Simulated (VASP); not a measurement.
# Si5Mo2 (F-43m) in VASP: single point with PBE

Aim: the single point of Si5Mo2 with PBE.

Everything below comes from runs of VASP 6.6.1. Logs are shortened: lines on timing, memory, paths and dates and some standing lists are left out, and cuts for length are marked.

## (1) The cell of the first run

Symmetry: F-43m, No. 216, cubic system. Conventional cell: a = 8.468 Å, b = 8.468 Å, c = 8.468 Å, α = 90.00°, β = 90.00°, γ = 90.00°. Si (site symmetry 3m) has 1 Mo at 2.24 Å and 3 Si at 2.32 Å within 3.0 Å. Within 4.6 Å of Si (site symmetry -43m) lie 12 Si at 3.46 Å and 10 Mo at 3.67 to 4.23 Å. Mo (site symmetry -43m) has 16 Si at 3.60 to 3.67 Å and 4 Mo at 3.67 Å within 4.7 Å. Mo (site symmetry -43m) has 4 Si at 2.24 Å within 3.0 Å.

The cell was generated, and may not be a known phase.

## (2) Single point, PBE

The input, INCAR:

```
PREC = Accurate
ENCUT = 500
EDIFF = 1E-6
ISMEAR = 0
SIGMA = 0.2
LREAL = F
LASPH = T
NELM = 120
ALGO = Normal
ISIF = 2
LWAVE = F
LCHARG = F
GGA = PE
NBANDS = 33
GGA_COMPAT = F
```

The input, KPOINTS:

```
Automatic mesh
0
Gamma
  4 4 4
```

The input, POSCAR:

```
Si5Mo2
1.0
    0.0000000000      4.2341803437      4.2341803437
    4.2341803437      0.0000000000      4.2341803437
    4.2341803437      4.2341803437      0.0000000000
Si Mo
5 2
Direct
    0.1529638433      0.1529638433      0.1529638433
    0.1529638433      0.1529638433      0.5411084700
    0.1529638433      0.5411084700      0.1529638433
    0.5411084700      0.1529638433      0.1529638433
    0.5000000000      0.5000000000      0.5000000000
    0.7500000000      0.7500000000      0.7500000000
    0.0000000000      0.0000000000      0.0000000000
```

Potentials or basis: VASP PAW PBE potentials, release 64 (Si, Mo_sv).

Command:

```
$ cat potpaw_PBE.64/Si/POTCAR potpaw_PBE.64/Mo_sv/POTCAR > POTCAR
$ mpirun -np 1 vasp_std > vasp.out
```

OUTCAR:

```text
PREC = Accurate
   ENCUT = 500
   EDIFF = 1E-6
   ISMEAR = 0
   LREAL = F
   LASPH = T
   NELM = 120
   ISIF = 2
   GGA = PE

 ion  position               nearest neighbor table
   1  0.153  0.153  0.153-   7 2.24   3 2.32   4 2.32   2 2.32
   2  0.153  0.153  0.541-   7 2.24   3 2.32   4 2.32   1 2.32
   3  0.153  0.541  0.153-   7 2.24   2 2.32   4 2.32   1 2.32
   4  0.541  0.153  0.153-   7 2.24   2 2.32   3 2.32   1 2.32
   5  0.500  0.500  0.500-
   6  0.750  0.750  0.750-
   7  0.000  0.000  0.000-   1 2.24   2 2.24   3 2.24   4 2.24

  LATTYP: Found a face centered cubic cell.
 ALAT       =     8.4683606874

  Lattice vectors:

 A1 = (   0.0000000000,   4.2341803437,   4.2341803437)
 A2 = (   4.2341803437,   0.0000000000,   4.2341803437)
 A3 = (   4.2341803437,   4.2341803437,   0.0000000000)

Analysis of symmetry for initial positions (statically):
=====================================================================
 Subroutine PRICEL returns:
 Original cell was already a primitive cell.

 Routine SETGRP: Setting up the symmetry group for a
 face centered cubic supercell.

 Subroutine GETGRP returns: Found 24 space group operations
 (whereof 24 operations were pure point group operations)
 out of a pool of 48 trial point group operations.

The static configuration has the point symmetry T_d .

Analysis of symmetry for dynamics (positions and initial velocities):
=====================================================================
 Subroutine PRICEL returns:
 Original cell was already a primitive cell.

 Routine SETGRP: Setting up the symmetry group for a
 face centered cubic supercell.

 Subroutine GETGRP returns: Found 24 space group operations
 (whereof 24 operations were pure point group operations)
 out of a pool of 48 trial point group operations.

The dynamic configuration has the point symmetry T_d .

 Subroutine INISYM returns: Found 24 space group operations
 (whereof 24 operations are pure point group operations),
 and found     1 'primitive' translations

----------------------------------------------------------------------------------------

                                     Primitive cell

  volume of cell :     151.8232

  direct lattice vectors                    reciprocal lattice vectors
     0.000000000  4.234180344  4.234180344    -0.118086609  0.118086609  0.118086609
     4.234180344  0.000000000  4.234180344     0.118086609 -0.118086609  0.118086609
     4.234180344  4.234180344  0.000000000     0.118086609  0.118086609 -0.118086609

  length of vectors
     5.988035268  5.988035268  5.988035268     0.204532007  0.204532007  0.204532007

  position of ions in fractional coordinates (direct lattice)
     0.152963843  0.152963843  0.152963843
     0.152963843  0.152963843  0.541108470
     0.152963843  0.541108470  0.152963843
     0.541108470  0.152963843  0.152963843
     0.500000000  0.500000000  0.500000000
     0.750000000  0.750000000  0.750000000
     0.000000000  0.000000000  0.000000000

  ion indices of the primitive-cell ions
   primitive index   ion index
                 1           1
                 2           2
                 3           3
                 4           4
                 5           5
                 6           6
                 7           7

----------------------------------------------------------------------------------------

 KPOINTS: Automatic mesh

Automatic generation of k-mesh.
 Grid dimensions read from file:
 generate k-points for:    4    4    4

 Generating k-lattice:

  Cartesian coordinates                     Fractional coordinates (reciprocal lattice)
    -0.029521652  0.029521652  0.029521652     0.250000000  0.000000000  0.000000000
     0.029521652 -0.029521652  0.029521652     0.000000000  0.250000000  0.000000000
     0.029521652  0.029521652 -0.029521652     0.000000000  0.000000000  0.250000000

  Length of vectors
     0.051133002  0.051133002  0.051133002

  Shift w.r.t. Gamma in fractional coordinates (k-lattice)
     0.000000000  0.000000000  0.000000000

 Subroutine IBZKPT returns following result:
 ===========================================

 Found      8 irreducible k-points:

 Following reciprocal coordinates:
            Coordinates               Weight
  0.000000  0.000000  0.000000      1.000000
  0.250000  0.000000  0.000000      8.000000
  0.500000  0.000000  0.000000      4.000000
  0.250000  0.250000  0.000000      6.000000
  0.500000  0.250000  0.000000     24.000000
 -0.250000  0.250000  0.000000     12.000000
  0.500000  0.500000  0.000000      3.000000
 -0.250000  0.500000  0.250000      6.000000
   k-points           NKPTS =      8   k-points in BZ     NKDIM =      8   number of bands    NBANDS=     33
   number of dos      NEDOS =    301   number of ions     NIONS =      7
   total plane-waves  NPLWV = 110592
   dimension x,y,z NGX =    48 NGY =   48 NGZ =   48
   dimension x,y,z NGXF=    96 NGYF=   96 NGZF=   96
   ions per type =               5   2
   NGX,Y,Z   is equivalent  to a cutoff of  13.33, 13.33, 13.33 a.u.
   NGXF,Y,Z  is equivalent  to a cutoff of  26.65, 26.65, 26.65 a.u.
 SYSTEM =  unknown system
   PREC   = accura    normal or accurate (medium, high low for compatibility)
   ISTART =      0    job   : 0-new  1-cont  2-samecut
   ICHARG =      2    charge: 1-file 2-atom 10-const
   ISPIN  =      1    spin polarized calculation?
   LNONCOLLINEAR =      F non collinear calculations
   LSORBIT =      F    spin-orbit coupling
   LASPH  =      T    aspherical Exc in radial PAW
   ENCUT  =  500.0 eV  36.75 Ry    6.06 a.u.  10.92 10.92 10.92*2*pi/ulx,y,z
   NELM   =    120;   NELMIN=  2; NELMDL= -5     # of ELM steps
   EDIFF  = 0.1E-05   stopping-criterion for ELM
   LREAL  =      F    real-space projection
   EDIFFG = 0.1E-04   stopping-criterion for IOM
   NSW    =      0    number of steps for IOM
   IBRION =     -1    ionic relax: 0-MD 1-quasi-New 2-CG
   NFREE  =      0    steps in history (QN), initial steepest desc. (CG)
   ISIF   =      2    stress and relaxation
   ISYM   =      2    0-nonsym 1-usesym 2-fastsym
   POTIM  = 0.5000    time-step for ionic-motion
   TEBEG  =    0.0;   TEEND  =   0.0 temperature during run
   PSTRESS=    0.0 pullay stress
   NELECT =      48.0000    total number of electrons
   NUPDOWN=      -1.0000    fix difference up-down
   EMIN   =  10.00;   EMAX   =-10.00  energy-range for DOS
   EFERMI =   0.00;   METHOD = LEGACY
   ISMEAR =     0;   SIGMA  =   0.20  broadening in eV -4-tet -1-fermi 0-gaus
   EFERMI_NEDOS =   21; number of points for ismear=-14 and -15
   IALGO  =     38    algorithm
   IMIX   =      4    mixing-type and parameters
     AMIX     =   0.40;   BMIX     =  1.00
     AMIX_MAG =   1.60;   BMIX_MAG =  1.00
  volume/ion in A,a.u.               =      21.69       146.36
  Fermi-wavevector in a.u.,A,eV,Ry     =   1.115259  2.107535 16.922974  1.243804
  Thomas-Fermi vector in A             =   2.251862
   LORBIT       =      0    0 simple, 1 ext, 2 COOP (PROOUT), +10 PAW based schemes
   GGA     = PE    functional components
   LHFCALC =     F    Hartree Fock is set to
   AEXX    =    0.0000 exact exchange contribution
   IVDW    =     0    specifies the selected vdW correction
   LEPSILON=     F    determine dielectric tensor
   LRPA    =     F    only Hartree local field effects (RPA)
 non-spin polarized calculation
 Gauss-broadening in eV      SIGMA  =   0.20
  energy-cutoff  :      500.00
  volume of cell :      151.82
 maximum number of plane-waves:      3895
 NGX is ok and might be reduce to    48

 number of electron      48.0000003 magnetization

 Free energy of the ion-electron system (eV)
  ---------------------------------------------------
  ext. energy  EPLUGINS =         0.00000000
  ---------------------------------------------------
  free energy    TOTEN  =       -38.11742038 eV

  energy without entropy =      -37.83131871  energy(sigma->0) =      -37.97436955

 E-fermi :   5.7855     XC(G=0):  -9.9138

 val. band max:        5.7674034143   @ k =   0.5000   0.2500   0.0000
 cond. band min:       5.8094337301   @ k =  -0.2500   0.5000   0.2500
 fundamental gap:      0.0420303158
 Fermi energy:         5.7854798422

 k-point     1 :       0.0000    0.0000    0.0000
  band No.  band energies     occupation
      1     -55.3814      2.00000
      2     -54.0371      2.00000
      3     -29.4073      2.00000
      4     -29.4073      2.00000
      5     -29.4073      2.00000
      6     -28.3030      2.00000
[... 25 lines left out ...]
     32       8.1408      0.00000
     33       8.1408      0.00000

 k-point     2 :       0.2500    0.0000    0.0000
  band No.  band energies     occupation
      1     -55.3814      2.00000
      2     -54.0371      2.00000
      3     -29.4074      2.00000
      4     -29.4074      2.00000
      5     -29.4074      2.00000
      6     -28.3032      2.00000
[... 25 lines left out ...]
     32       8.1385      0.00000
     33       8.9445      0.00000

 k-point     3 :       0.5000    0.0000    0.0000
  band No.  band energies     occupation
      1     -55.3814      2.00000
      2     -54.0371      2.00000
      3     -29.4074      2.00000
      4     -29.4074      2.00000
      5     -29.4074      2.00000
      6     -28.3033      2.00000
[... 25 lines left out ...]
     32       7.8871      0.00000
     33       9.7485      0.00000

 k-point     4 :       0.2500    0.2500    0.0000
  band No.  band energies     occupation
      1     -55.3814      2.00000
      2     -54.0372      2.00000
      3     -29.4074      2.00000
      4     -29.4074      2.00000
      5     -29.4073      2.00000
      6     -28.3032      2.00000
[... 25 lines left out ...]
     32       8.0720      0.00000
     33       9.1479      0.00000

 k-point     5 :       0.5000    0.2500    0.0000
  band No.  band energies     occupation
      1     -55.3814      2.00000
      2     -54.0371      2.00000
      3     -29.4075      2.00000
      4     -29.4074      2.00000
      5     -29.4073      2.00000
      6     -28.3033      2.00000
[... 25 lines left out ...]
     32       8.5057      0.00000
     33       9.2143      0.00000

 k-point     6 :      -0.2500    0.2500    0.0000
  band No.  band energies     occupation
      1     -55.3814      2.00000
      2     -54.0371      2.00000
      3     -29.4075      2.00000
      4     -29.4074      2.00000
      5     -29.4073      2.00000
      6     -28.3032      2.00000
[... 25 lines left out ...]
     32       8.2033      0.00000
     33       8.9044      0.00000

 k-point     7 :       0.5000    0.5000    0.0000
  band No.  band energies     occupation
      1     -55.3814      2.00000
      2     -54.0372      2.00000
      3     -29.4075      2.00000
      4     -29.4075      2.00000
      5     -29.4073      2.00000
      6     -28.3034      2.00000
[... 25 lines left out ...]
     32       8.6616      0.00000
     33       9.4791      0.00000

 k-point     8 :      -0.2500    0.5000    0.2500
  band No.  band energies     occupation
      1     -55.3814      2.00000
      2     -54.0371      2.00000
      3     -29.4075      2.00000
      4     -29.4075      2.00000
      5     -29.4073      2.00000
      6     -28.3033      2.00000
[... 25 lines left out ...]
     32       8.6767      0.00000
     33       9.6955      0.00000

------------------------ aborting loop because EDIFF is reached ----------------------------------------

  FORCE on cell =-STRESS in cart. coord.  units (eV):
  Direction    XX          YY          ZZ          XY          YZ          ZX
  --------------------------------------------------------------------------------------
  -------------------------------------------------------------------------------------
  Total       -0.0589016     -0.0589016     -0.0589016      0.0000000      0.0000000     -0.0000000
  in kB       -0.6215840     -0.6215840     -0.6215840      0.0000000      0.0000000     -0.0000000
  external PRESSURE =      -0.6215840 kB  Pullay stress =       0.0000000 kB

 VOLUME and BASIS-vectors are now :
 -----------------------------------------------------------------------------
  energy-cutoff  :      500.00
  volume of cell :      151.82
      direct lattice vectors                 reciprocal lattice vectors
     0.000000000  4.234180344  4.234180344    -0.118086609  0.118086609  0.118086609
     4.234180344  0.000000000  4.234180344     0.118086609 -0.118086609  0.118086609
     4.234180344  4.234180344  0.000000000     0.118086609  0.118086609 -0.118086609

 POSITION                                       TOTAL-FORCE (eV/Angst)
 -----------------------------------------------------------------------------------
      1.29535      1.29535      1.29535        -0.022613     -0.022613     -0.022613
      2.93883      2.93883      1.29535         0.022613      0.022613     -0.022613
      2.93883      1.29535      2.93883         0.022613     -0.022613      0.022613
      1.29535      2.93883      2.93883        -0.022613      0.022613      0.022613
      4.23418      4.23418      4.23418         0.000000     -0.000000      0.000000
      6.35127      6.35127      6.35127         0.000000     -0.000000      0.000000
      0.00000      0.00000      0.00000         0.000000     -0.000000      0.000000
 -----------------------------------------------------------------------------------
    total drift:                               -0.000000     -0.000000     -0.000000

  FREE ENERGIE OF THE ION-ELECTRON SYSTEM (eV)
  ---------------------------------------------------
  free  energy   TOTEN  =       -38.1174203842 eV

  energy  without entropy=      -37.8313187144  energy(sigma->0) =      -37.97436955
```

It took 47 s on 1 thread of Intel Xeon 8481C, shared host; peak memory 0.31 GiB.

What came out:

| Item | Value |
| --- | --- |
| Free energy | -38.1174 eV |
| Pressure | -0.1 GPa |
| Largest force | 0.039 eV/Å |
| Band gap on the k mesh | zero (bands 24 and 25 overlap by 0.49 eV) |

Forces in eV/Å, atoms in the order of the input:
```
Si  -0.023 -0.023 -0.023
Si   0.023  0.023 -0.023
Si   0.023 -0.023  0.023
Si  -0.023  0.023  0.023
Si   0.000  0.000  0.000
Mo   0.000  0.000  0.000
Mo   0.000  0.000  0.000
```

The gap in the log of VASP goes by the Fermi energy; the results here count the filled bands.